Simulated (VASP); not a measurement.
Input of a VASP 6.6.1 run:

The input INCAR:

```
ALGO = Normal
EDIFF = 1E-6
ENCUT = 600
GGA = PE
GGA_COMPAT = F
ISIF = 2
ISMEAR = 0
LASPH = T
LCHARG = F
LREAL = F
LWAVE = F
NBANDS = 38
NELM = 120
PREC = Accurate
SIGMA = 0.15
```

KPOINTS

```
k-points
0
Gamma
  3 3 3
```

The input POSCAR:

```
Ge2TeO4
1.0
   -3.6055068371      3.6055068371      2.9113404664
    3.6055068371     -3.6055068371      2.9113404664
    3.6055068371      3.6055068371     -2.9113404664
Ge Te O
2 1 4
Direct
    0.7500000000      0.2500000000      0.5000000000
    0.2500000000      0.7500000000      0.5000000000
    0.0000000000      0.0000000000      0.0000000000
    0.0000000000      0.3218854223      0.3218854223
    0.0000000000      0.6781145777      0.6781145777
    0.3218854223      0.0000000000      0.3218854223
    0.6781145777      0.0000000000      0.6781145777
```

Potentials or basis: VASP PAW PBE potentials, release 64 (Ge_d, Te, O).

Run with:

```bash
$ cat potpaw_PBE.64/Ge_d/POTCAR potpaw_PBE.64/Te/POTCAR potpaw_PBE.64/O/POTCAR > POTCAR
$ mpirun -np 1 vasp_std > vasp.out
```

(1) What does it give for the pressure?

(2) Predict the largest force.

(3) Predict the band gap on the k mesh.

Results:

(1) 0.0 GPa.

(2) 0.089 eV/Å.

(3) 0.60 eV (least direct gap 1.29 eV).

Caveat: the k points lie up to 0.46 Å⁻¹ apart; spin-orbit coupling is left out, which moves the levels of the heavy elements.

The PBE single point behind this (7 atoms in its input) took 85 s of wall time on one MPI rank of Intel Xeon (Emerald Rapids). The host was shared, so the time is rough.
